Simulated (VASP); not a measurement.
Write the native input for VASP 6.6.1 that does the following.

```yaml
Task: electric field gradients
Functional: PBE
Potentials_or_basis: VASP PAW PBE potentials, release 64 (I)
Cutoff: 520 eV
k_mesh: 14 × 14 × 14
Occupations: fermi-dirac, width 0.08 eV
Spin: no spin polarisation
Dipole_correction: no
Further_INCAR_settings: ALGO = Normal; EDIFF = 1e-08; NBANDS = 10
```

The structure of I lies in POSCAR:

```
I
1.0
    0.0000000000      2.6515966044      2.6515966044
    2.6515966044      0.0000000000      2.6515966044
    2.6515966044      2.6515966044      0.0000000000
I
1
Direct
    0.0000000000      0.0000000000      0.0000000000
```

This cell differs from its parent crystal: volume scaled by 1.06.

The input as run:

INCAR

```
SYSTEM = I
PREC = Accurate ; ENCUT = 520
EDIFF = 1E-8 ; ISMEAR = -1
SIGMA = 0.08 ; LREAL = .FALSE.
LASPH = .TRUE. ; NELM = 80
ALGO = Normal ; ISIF = 2
LWAVE = .FALSE. ; LCHARG = .FALSE.
GGA = PE ; LEFG = .TRUE.
NBANDS = 10
```

KPOINTS

```
Automatic mesh
0
G
  14 14 14
  0 0 0
```

Potentials or basis: VASP PAW PBE potentials, release 64 (I).

Run with:

```bash
$ cat potpaw_PBE.64/I/POTCAR > POTCAR
$ mpirun -np 1 vasp_std > vasp.out
```

Results of the run:

```
Pressure : -1.1 GPa
```

Caveat: without QUAD_EFG the Cq values of the log hold for a quadrupole moment of 1 mb, not for the nuclei; an odd number of electrons without spin polarisation forces a metal; a magnetic or distorted state may lie lower.

It took 24 s on 1 thread of Intel(R) Xeon(R) Platinum 8375C CPU @ 2.90GHz (Ice Lake), with other jobs on the host, peak memory 0.18 GiB.
